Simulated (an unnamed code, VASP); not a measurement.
**MgW: VASP beside the unnamed code**

```xyz
2
Lattice="2.7173 0.0000 0.0000 0.0000 2.7173 0.0000 0.0000 0.0000 4.6391" Properties=species:S:1:pos:R:3 pbc="T T T"
Mg    0.0000    0.0000    0.0000
W     1.3586    1.3586    2.3196
```

Change from the starting cell: species swapped into the TlSn type (P4/mmm, No. 123).

Alike in both runs: functional PBE; k mesh 16 × 16 × 10; occupations gaussian, width 0.1 eV; no spin polarisation.

The unnamed code relaxed the structure, and its values are those at the end. VASP's run is a single point on that final structure, the one shown.

|  | VASP | unnamed code |
| --- | --- | --- |
| version | VASP 6.6.1 | unnamed code |
| potentials or method | VASP PAW PBE potentials, release 64 (Mg, W_sv) | scalar-relativistic, plane waves, PAW |
| plane-wave cutoff (eV) | 520 | 420 |
| valence electrons in the cell | 16 | 24 |

|  | VASP | unnamed code | unnamed code less VASP |
| --- | --- | --- | --- |
| gap on the k mesh at the Fermi level (eV) | none | none | - |
| pressure (GPa) | 0.0 | 0.0 | -0.04 |

A gap of «none» marks a metal or a gap that the smearing closes. The functional is the same, so the differences come from potentials, cutoffs and numerics. VASP's potentials hold 16 valence electrons a cell and the unnamed code's 24, so a difference there can come from the potentials and not from the codes.

Neither program's run includes spin-orbit coupling.

How long it took:

|  | VASP | unnamed code |
| --- | --- | --- |
| wall time | not given | 25 s |
| run on | 1 core | 1 thread |
| processor | Intel Xeon 8259CL | Intel Xeon Platinum 8488C (Sapphire Rapids) |
| launch command | `mpirun -np 1 vasp_std > vasp.out` | `dft run input.yaml --threads 1 --pin off --max-ram 2560MiB --backend cpu --events-out ev --progress --plain --runs-dir out` |

Each run was timed once on a shared host, so it is rough. The unnamed code's time covers its whole relaxation, of 5 steps. The unnamed code was a development build.
